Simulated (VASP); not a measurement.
# BeRhF2 (P1) in VASP: notebook

BeRhF2 is run at these levels: PBE; tasks: single point.

All numbers are computed with VASP 6.6.1; they aren't measurements. Logs are shortened: lines on timing, memory, paths and dates and some standing lists are left out, and cuts for length are marked.

## 1. The cell of the first run

The typed cell holds 16 atoms: a = 4.985 Å, b = 5.733 Å, c = 4.643 Å, α = 89.98°, β = 89.67°, γ = 88.69°.

## 2. Single point, PBE

File INCAR:

```
SYSTEM = BeRhF2
  ALGO = Normal
  EDIFF = 1E-6
  ENCUT = 520
  GGA = PE
  ISIF = 2
  ISMEAR = 0
  LASPH = .True.
  LCHARG = .False.
  LREAL = Auto
  LWAVE = .False.
  NBANDS = 76
  NELM = 100
  PREC = Accurate
  SIGMA = 0.1
```

File KPOINTS:

```
k-points
0
Gamma
  3 3 3
  0 0 0
```

File POSCAR:

```
BeRhF2
1.0
    4.9843750000      0.0567000000      0.0143620000
    0.0654720000      5.7325640000      0.0009820000
    0.0134880000      0.0007990000      4.6426510000
F Be Rh
8 4 4
Direct
    0.1040107551      0.1172620496      0.3847131835
    0.9022282198      0.8675985126      0.9307389715
    0.4085873341      0.6406363136      0.9004126659
    0.6045502841      0.3445725357      0.4128725331
    0.0313532924      0.5740341003      0.3955569787
    0.9166518695      0.3948119001      0.8715312309
    0.4089375235      0.0962815974      0.8495909537
    0.5636621232      0.8870682766      0.3500496987
    0.0857322539      0.6171019203      0.0209371153
    0.8972262178      0.4040268841      0.5423059546
    0.4409036813      0.1272479319      0.4829134871
    0.5961380308      0.8727997202      0.9858807341
    0.0816857423      0.1362467968      0.9961653450
    0.9063871426      0.8827564933      0.5165890352
    0.4056018480      0.6163436664      0.5117167965
    0.5903286592      0.3596114822      0.9881454715
```

Potentials or basis: VASP PAW PBE potentials, release 64 (F, Be, Rh_pv).

On the command line:

```sh
$ cat potpaw_PBE.64/F/POTCAR potpaw_PBE.64/Be/POTCAR potpaw_PBE.64/Rh_pv/POTCAR > POTCAR
$ mpirun -np 1 vasp_std > vasp.out
```

OUTCAR:

```text
SYSTEM = BeRhF2
   EDIFF = 1E-6
   ENCUT = 520
   GGA = PE
   ISIF = 2
   ISMEAR = 0
   LASPH = .True.
   LREAL = Auto
   NELM = 100
   PREC = Accurate

 ion  position               nearest neighbor table
   1  0.104  0.117  0.385-  11 1.74  14 1.79  13 1.81  10 2.05
   2  0.902  0.868  0.931-  12 1.55   9 1.74  13 1.83  14 1.92
   3  0.409  0.641  0.900-  12 1.69   9 1.71  15 1.81  16 1.88
   4  0.605  0.345  0.413-  11 1.54  10 1.62  15 1.88  16 1.98
   5  0.031  0.574  0.396-  10 1.37   9 1.78  14 1.94  15 1.97
   6  0.917  0.395  0.872-  10 1.53   9 1.69  16 1.73  13 1.78
   7  0.409  0.096  0.850-  12 1.69  11 1.72  13 1.77  16 1.89
   8  0.564  0.887  0.350-  11 1.62  12 1.70  14 1.88  15 1.91
   9  0.086  0.617  0.021-   6 1.69   3 1.71   2 1.74   5 1.78  13 2.76  15 2.79  15 2.84
  10  0.897  0.404  0.542-   5 1.37   6 1.53   4 1.62   1 2.05  16 2.58  15 2.72  14 2.75  13 2.76
                            15 2.84
  11  0.441  0.127  0.483-   4 1.54   8 1.62   7 1.72   1 1.74  14 2.69  16 2.76  15 2.81  16 2.81

  12  0.596  0.873  0.986-   2 1.55   7 1.69   3 1.69   8 1.70  14 2.67  16 2.79  15 2.83
  13  0.082  0.136  0.996-   7 1.77   6 1.78   1 1.81   2 1.83  16 2.74  10 2.76   9 2.76  14 2.81
                            16 2.87  14 2.96
  14  0.906  0.883  0.517-   1 1.79   8 1.88   2 1.92   5 1.94  12 2.67  11 2.69  10 2.75  13 2.81
                            15 2.89  15 2.96  13 2.96
  15  0.406  0.616  0.512-   3 1.81   4 1.88   8 1.91   5 1.97  10 2.72   9 2.79  16 2.80  11 2.81
                            12 2.83  10 2.84   9 2.84  14 2.89  14 2.96  16 2.97
  16  0.590  0.360  0.988-   6 1.73   3 1.88   7 1.89   4 1.98  10 2.58  13 2.74  11 2.76  12 2.79
                            15 2.80  11 2.81  13 2.87  15 2.97

  LATTYP: Found a triclinic cell.
 ALAT       =     4.9847181764
 B/A-ratio  =     1.1501027238
 C/A-ratio  =     0.9313807717
 COS(alpha) =     0.0003765568
 COS(beta)  =     0.0057881758
 COS(gamma) =     0.0227940532

  Lattice vectors:

 A1 = (   4.9843750000,   0.0567000000,   0.0143620000)
 A2 = (   0.0654720000,   5.7325640000,   0.0009820000)
 A3 = (   0.0134880000,   0.0007990000,   4.6426510000)

Analysis of symmetry for initial positions (statically):
=====================================================================
 Subroutine PRICEL returns:
 Original cell was already a primitive cell.

 Routine SETGRP: Setting up the symmetry group for a
 triclinic supercell.

 Subroutine GETGRP returns: Found  1 space group operations
 (whereof  1 operations were pure point group operations)
 out of a pool of  2 trial point group operations.

The static configuration has the point symmetry C_1 .

Analysis of symmetry for dynamics (positions and initial velocities):
=====================================================================
 Subroutine PRICEL returns:
 Original cell was already a primitive cell.

 Routine SETGRP: Setting up the symmetry group for a
 triclinic supercell.

 Subroutine GETGRP returns: Found  1 space group operations
 (whereof  1 operations were pure point group operations)
 out of a pool of  2 trial point group operations.

The dynamic configuration has the point symmetry C_1 .

 Subroutine INISYM returns: Found  1 space group operations
 (whereof  1 operations are pure point group operations),
 and found     1 'primitive' translations

----------------------------------------------------------------------------------------

                                     Primitive cell

  volume of cell :     132.6373

  direct lattice vectors                    reciprocal lattice vectors
     4.984375000  0.056700000  0.014362000     0.200654706 -0.002291591 -0.000582555
     0.065472000  5.732564000  0.000982000    -0.001984562  0.174464682 -0.000024260
     0.013488000  0.000799000  4.642651000    -0.000620304 -0.000029813  0.215395986

  length of vectors
     4.984718176  5.732937952  4.642670662     0.200668637  0.174475971  0.215396881

  position of ions in fractional coordinates (direct lattice)
     0.104010755  0.117262050  0.384713183
     0.902228220  0.867598513  0.930738971
     0.408587334  0.640636314  0.900412666
     0.604550284  0.344572536  0.412872533
     0.031353292  0.574034100  0.395556979
     0.916651870  0.394811900  0.871531231
[... 8 lines left out ...]
     0.405601848  0.616343666  0.511716796
     0.590328659  0.359611482  0.988145471

  ion indices of the primitive-cell ions
   primitive index   ion index
                 1           1
                 2           2
                 3           3
                 4           4
                 5           5
                 6           6
[... 8 lines left out ...]
                15          15
                16          16

----------------------------------------------------------------------------------------

 KPOINTS: k-points

Automatic generation of k-mesh.
 Grid dimensions read from file:
 generate k-points for:    3    3    3

 Generating k-lattice:

  Cartesian coordinates                     Fractional coordinates (reciprocal lattice)
     0.066884902 -0.000763864 -0.000194185     0.333333333  0.000000000  0.000000000
    -0.000661521  0.058154894 -0.000008087     0.000000000  0.333333333  0.000000000
    -0.000206768 -0.000009938  0.071798662     0.000000000  0.000000000  0.333333333

  Length of vectors
     0.066889546  0.058158657  0.071798960

  Shift w.r.t. Gamma in fractional coordinates (k-lattice)
     0.000000000  0.000000000  0.000000000

 Subroutine IBZKPT returns following result:
 ===========================================

 Found     14 irreducible k-points:

 Following reciprocal coordinates:
            Coordinates               Weight
  0.000000  0.000000  0.000000      1.000000
  0.333333  0.000000  0.000000      2.000000
 -0.000000  0.333333  0.000000      2.000000
  0.333333  0.333333  0.000000      2.000000
 -0.333333  0.333333  0.000000      2.000000
  0.000000  0.000000  0.333333      2.000000
  0.333333  0.000000  0.333333      2.000000
 -0.333333 -0.000000  0.333333      2.000000
  0.000000  0.333333  0.333333      2.000000
  0.333333  0.333333  0.333333      2.000000
 -0.333333  0.333333  0.333333      2.000000
  0.000000 -0.333333  0.333333      2.000000
  0.333333 -0.333333  0.333333      2.000000
 -0.333333 -0.333333  0.333333      2.000000
   k-points           NKPTS =     14   k-points in BZ     NKDIM =     14   number of bands    NBANDS=     76
   number of dos      NEDOS =    301   number of ions     NIONS =     16
   total plane-waves  NPLWV =  69120
   dimension x,y,z NGX =    40 NGY =   48 NGZ =   36
   dimension x,y,z NGXF=    80 NGYF=   96 NGZF=   72
   ions per type =               8   4   4
   NGX,Y,Z   is equivalent  to a cutoff of  13.34, 13.92, 12.89 a.u.
   NGXF,Y,Z  is equivalent  to a cutoff of  26.68, 27.84, 25.78 a.u.
 SYSTEM =  BeRhF2
   PREC   = accura    normal or accurate (medium, high low for compatibility)
   ISTART =      0    job   : 0-new  1-cont  2-samecut
   ICHARG =      2    charge: 1-file 2-atom 10-const
   ISPIN  =      1    spin polarized calculation?
   LNONCOLLINEAR =      F non collinear calculations
   LSORBIT =      F    spin-orbit coupling
   LASPH  =      T    aspherical Exc in radial PAW
   ENCUT  =  520.0 eV  38.22 Ry    6.18 a.u.   9.27 10.66  8.63*2*pi/ulx,y,z
   NELM   =    100;   NELMIN=  2; NELMDL= -5     # of ELM steps
   EDIFF  = 0.1E-05   stopping-criterion for ELM
   LREAL  =      T    real-space projection
   EDIFFG = 0.1E-04   stopping-criterion for IOM
   NSW    =      0    number of steps for IOM
   IBRION =     -1    ionic relax: 0-MD 1-quasi-New 2-CG
   NFREE  =      0    steps in history (QN), initial steepest desc. (CG)
   ISIF   =      2    stress and relaxation
   ISYM   =      2    0-nonsym 1-usesym 2-fastsym
   POTIM  = 0.5000    time-step for ionic-motion
   TEBEG  =    0.0;   TEEND  =   0.0 temperature during run
   PSTRESS=    0.0 pullay stress
   NELECT =     124.0000    total number of electrons
   NUPDOWN=      -1.0000    fix difference up-down
   EMIN   =  10.00;   EMAX   =-10.00  energy-range for DOS
   EFERMI =   0.00;   METHOD = LEGACY
   ISMEAR =     0;   SIGMA  =   0.10  broadening in eV -4-tet -1-fermi 0-gaus
   EFERMI_NEDOS =   21; number of points for ismear=-14 and -15
   IALGO  =     38    algorithm
   IMIX   =      4    mixing-type and parameters
     AMIX     =   0.40;   BMIX     =  1.00
     AMIX_MAG =   1.60;   BMIX_MAG =  1.00
  volume/ion in A,a.u.               =       8.29        55.94
  Fermi-wavevector in a.u.,A,eV,Ry     =   1.600762  3.025002 34.864115  2.562440
  Thomas-Fermi vector in A             =   2.697847
   LORBIT       =      0    0 simple, 1 ext, 2 COOP (PROOUT), +10 PAW based schemes
   GGA     = PE    functional components
   LHFCALC =     F    Hartree Fock is set to
   AEXX    =    0.0000 exact exchange contribution
   IVDW    =     0    specifies the selected vdW correction
   LEPSILON=     F    determine dielectric tensor
   LRPA    =     F    only Hartree local field effects (RPA)
 non-spin polarized calculation
 Gauss-broadening in eV      SIGMA  =   0.10
  energy-cutoff  :      520.00
  volume of cell :      132.64
 maximum number of plane-waves:      3607
 NGX is ok and might be reduce to    40
   NGX = 19   NGY = 21   NGZ = 17

 number of electron     124.0000012 magnetization

 Free energy of the ion-electron system (eV)
  ---------------------------------------------------
  ext. energy  EPLUGINS =         0.00000000
  ---------------------------------------------------
  free energy    TOTEN  =       -48.26852605 eV

  energy without entropy =      -48.20698673  energy(sigma->0) =      -48.23775639

 E-fermi :  11.1024     XC(G=0): -12.6776

 val. band max:       11.0865893305   @ k =  -0.3333  -0.0000   0.3333
 cond. band min:      11.1048919646   @ k =   0.3333  -0.3333   0.3333
 fundamental gap:      0.0183026341
 Fermi energy:        11.1023750779

 k-point     1 :       0.0000    0.0000    0.0000
  band No.  band energies     occupation
      1     -36.4913      2.00000
      2     -36.3177      2.00000
      3     -36.1484      2.00000
      4     -36.0081      2.00000
      5     -35.8662      2.00000
      6     -35.8273      2.00000
[... 66 lines left out ...]
     73      16.9821      0.00000
     74      17.4171      0.00000
[... 999 lines left out ...]
     73      16.9421      0.00000
     74      17.4754      0.00000
 [bands above 74 left out]

------------------------ aborting loop because EDIFF is reached ----------------------------------------

  FORCE on cell =-STRESS in cart. coord.  units (eV):
  Direction    XX          YY          ZZ          XY          YZ          ZX
  --------------------------------------------------------------------------------------
  -------------------------------------------------------------------------------------
  Total       85.1493660     90.6089277    102.6943711      4.4622123     -7.7710118     -4.6369420
  in kB     1028.5523802   1094.5005547   1240.4853350     53.9008012    -93.8690809    -56.0114297
  external PRESSURE =    1121.1794233 kB  Pullay stress =       0.0000000 kB

 VOLUME and BASIS-vectors are now :
 -----------------------------------------------------------------------------
  energy-cutoff  :      520.00
  volume of cell :      132.64
      direct lattice vectors                 reciprocal lattice vectors
     4.984375000  0.056700000  0.014362000     0.200654706 -0.002291591 -0.000582555
     0.065472000  5.732564000  0.000982000    -0.001984562  0.174464682 -0.000024260
     0.013488000  0.000799000  4.642651000    -0.000620304 -0.000029813  0.215395986

 POSITION                                       TOTAL-FORCE (eV/Angst)
 -----------------------------------------------------------------------------------
      0.53129      0.67842      1.78770         5.742937      5.927413      5.233281
      4.56640      5.02546      4.33491        -3.579462     -8.157529      4.718901
      2.09064      3.69637      4.18680        -3.195215      6.680731      7.214456
      3.04143      2.00989      1.92584         4.093091     -5.031208      2.671002
      0.19919      3.29278      1.83745        -1.115875     -3.471485     -5.669530
      4.60654      2.31595      4.05977         5.902369     11.476835     -6.883586
[... 8 lines left out ...]
      2.06893      3.55664      2.38215        -2.103671      0.243780     -3.087163
      2.97929      2.09576      4.59645        -4.826384     -1.042248      3.977927
 -----------------------------------------------------------------------------------
    total drift:                                0.003873     -0.000313      0.000847

  FREE ENERGIE OF THE ION-ELECTRON SYSTEM (eV)
  ---------------------------------------------------
  free  energy   TOTEN  =       -48.2685260472 eV

  energy  without entropy=      -48.2069867253  energy(sigma->0) =      -48.23775639
```

It took 5 min on 1 thread of Intel Xeon Platinum 8259CL at 2.50GHz (Skylake/Cascade Lake), shared host; peak memory 0.29 GiB.

Results:

```
Free energy            : -48.2685 eV
Pressure               : 112.1 GPa
Largest force          : 14.627 eV/Å
Band gap on the k mesh : zero (band 62 reaches 11.11 eV, above the bottom of band 63 at 11.06 eV)
```

Forces on the atoms (eV/Å):
```
F    5.743  5.927  5.233
F   -3.579 -8.158  4.719
F   -3.195  6.681  7.214
F    4.093 -5.031  2.671
F   -1.116 -3.471 -5.670
F    5.902 11.477 -6.884
F    5.745 -7.533 -6.829
F   -3.362  5.943 -6.294
Be   0.625  0.043  0.517
Be  -2.002 -2.937  0.941
Be  -0.748 -0.426  0.521
Be  -0.820  0.063  0.066
Rh  -0.185 -0.207  0.967
Rh  -0.171 -1.572  1.935
Rh  -2.104  0.244 -3.087
Rh  -4.826 -1.042  3.978
```

Caveat: the k points lie up to 0.45 Å⁻¹ apart; forces of over 1 eV/Å act on the atoms, so gaps and moduli don't describe the material at rest.

## 3. Single point, PBE

File INCAR:

```
ALGO = Normal ; EDIFF = 1E-7
ENCUT = 520 ; GGA = PE
ISIF = 2 ; ISMEAR = 0
LASPH = True ; LCHARG = False
LREAL = Auto ; LWAVE = False
NBANDS = 76 ; NELM = 100
PREC = Accurate ; SIGMA = 0.1
```

File KPOINTS:

```
k-points
0
Gamma
  3 3 3
```

File POSCAR:

```
BeRhF2
1.0
    4.9843750000      0.0567000000      0.0143620000
    0.0654720000      5.7325640000      0.0009820000
    0.0134880000      0.0007990000      4.6426510000
F Be Rh
8 4 4
Direct
    0.1456373243      0.1420561774      0.4183170041
    0.8811005293      0.8247510400      0.9968452784
    0.3914889423      0.6913402554      0.9528376222
    0.6440790369      0.3017830594      0.4217978879
   -0.0054087513      0.5320094578      0.3522035680
    0.9471142777      0.4697625975      0.8203569982
    0.4255328547      0.0302168663      0.7949524580
    0.5080485707      0.9275282426      0.2999167014
    0.1087024947      0.6171995038      0.0399404833
    0.8578045599      0.3978673714      0.5585872178
    0.4422472056      0.1290572057      0.4917297707
    0.6083209655      0.8882682973      0.9816492807
    0.0853762063      0.1337601003      0.9972887203
    0.9059713891      0.8831400711      0.5224577930
    0.4085580090      0.6142672692      0.5072929409
    0.5872918168      0.3635490753      0.9952598870
```

Potentials or basis: VASP PAW PBE potentials, release 64 (F, Be, Rh_pv).

On the command line:

```sh
$ cat potpaw_PBE.64/F/POTCAR potpaw_PBE.64/Be/POTCAR potpaw_PBE.64/Rh_pv/POTCAR > POTCAR
$ mpirun -np 1 vasp_std > vasp.out
```

It took 5.2 min on 1 thread of Intel Xeon Platinum 8259CL at 2.50GHz (Skylake/Cascade Lake), shared host; peak memory 0.3 GiB.

Results (log left out):

```yaml
Free_energy: -66.0723 eV
Pressure: 70.9 GPa
Largest_force: 4.663 eV/Å
Band_gap_on_the_k_mesh: zero (band 62 reaches 10.13 eV, above the bottom of band 63 at 10.11 eV)
```

Forces in eV/Å, atoms in the order of the input:
```
F    1.063  2.657  1.812
F    1.226 -3.283  1.491
F   -1.940  0.801  1.104
F   -0.394 -3.107 -0.570
F    1.188  0.211 -3.636
F    2.801  2.904  2.336
F    1.296 -0.046 -2.074
F    0.155  0.821 -1.645
Be   0.083 -0.568  0.671
Be   0.749 -0.607 -0.001
Be  -1.181 -0.149  0.597
Be  -1.815  0.686  0.161
Rh  -1.760  0.752 -0.977
Rh   0.047  0.048  1.277
Rh   0.704 -0.501  0.496
Rh  -2.222 -0.620 -1.042
```

Stress tensor (GPa, compression positive):
```
58.64  2.33  0.76
 2.33 74.57 -1.54
 0.76 -1.54 79.45
```

Levels at points of the mesh, in eV from the Fermi level:
```csv
k point,band 59,band 60,band 61,band 62,band 63,band 64,band 65,band 66
"(0.00, 0.00, 0.00)",-0.85,-0.66,-0.53,-0.14,0.06,0.17,0.28,3.14
```

Caveat: the k points lie up to 0.45 Å⁻¹ apart; forces of over 1 eV/Å act on the atoms, so gaps and moduli don't describe the material at rest.

## 4. Single point, PBE

File INCAR:

```
SYSTEM = BeRhF2
PREC = Accurate
ENCUT = 520
EDIFF = 1E-6
ISMEAR = 0
SIGMA = 0.1
LREAL = Auto
LASPH = .TRUE.
NELM = 100
ALGO = Normal
ISIF = 2
LWAVE = .FALSE.
LCHARG = .FALSE.
GGA = PE
NBANDS = 76
```

File KPOINTS:

```
Automatic mesh
0
G
  3 3 3
  0 0 0
```

File POSCAR:

```
BeRhF2
1.0
    4.9843750000      0.0567000000      0.0143620000
    0.0654720000      5.7325640000      0.0009820000
    0.0134880000      0.0007990000      4.6426510000
F Be Rh
8 4 4
Direct
    0.1841933385      0.1756181636      0.4591678673
    0.8632802934      0.7751728973      1.0610296463
    0.3677610365      0.7368463074      1.0041727524
    0.6795506504      0.2528383112      0.4276317574
   -0.0368254499      0.4926667759      0.2955940665
    0.9831141477      0.5468491348      0.7881905206
    0.4500417253     -0.0291576452      0.7330430682
    0.4548369472      0.9678899044      0.2452107996
    0.1306640139      0.6096613006      0.0624860055
    0.8362663406      0.3889090864      0.5863214000
    0.4366588030      0.1313864892      0.5068685294
    0.6053501004      0.9052570853      0.9780621028
    0.0887690137      0.1326449906      0.9986220894
    0.9048916278      0.8830640662      0.5311255956
    0.4097121858      0.6108706712      0.5032546790
    0.5835701717      0.3661109860      1.0011422879
```

On the command line:

```sh
$ cat potpaw_PBE.64/F/POTCAR potpaw_PBE.64/Be/POTCAR potpaw_PBE.64/Rh_pv/POTCAR > POTCAR
$ mpirun -np 1 vasp_std > vasp.out
```

Run time: 4.2 min. Hardware: 1 thread of Intel Xeon Platinum 8259CL at 2.50GHz (Skylake/Cascade Lake), shared host; peak memory 0.3 GiB.

The run converged. Its results:

| Item | Value |
| --- | --- |
| Free energy | -67.0262 eV |
| Pressure | 67.8 GPa |
| Largest force | 7.826 eV/Å |
| Band gap on the k mesh | zero (band 62 reaches 9.36 eV, above the bottom of band 63 at 9.32 eV) |

Forces in eV/Å, atoms in the order of the input:
```
F   -7.078  3.339  0.034
F   -2.044  3.832  1.414
F   -2.116 -6.324 -1.691
F   -1.103 -3.448 -2.136
F    1.132 -0.976  1.012
F    1.975 -2.118 -2.611
F    0.434  1.242 -1.342
F    2.296  2.715  2.828
Be  -1.138 -1.320  0.496
Be   2.794  2.902  2.554
Be   3.676  0.089 -0.284
Be   2.328  0.216  1.100
Rh  -2.201  0.543 -1.147
Rh   1.122  0.137  0.411
Rh   1.294 -0.702  0.645
Rh  -1.372 -0.127 -1.283
```

Stress tensor (GPa, compression positive):
```
55.73  1.53  2.00
 1.53 77.40  3.22
 2.00  3.22 70.21
```

Levels at points of the mesh, in eV from the Fermi level:
| k point | band 60 | band 61 | band 62 | band 63 | band 64 | band 65 |
| --- | --- | --- | --- | --- | --- | --- |
| (0.00, 0.00, 0.00) | -0.54 | -0.42 | -0.25 | 0.06 | 0.25 | 0.28 |

Caveat: the k points lie up to 0.45 Å⁻¹ apart; forces of over 1 eV/Å act on the atoms, so gaps and moduli don't describe the material at rest.
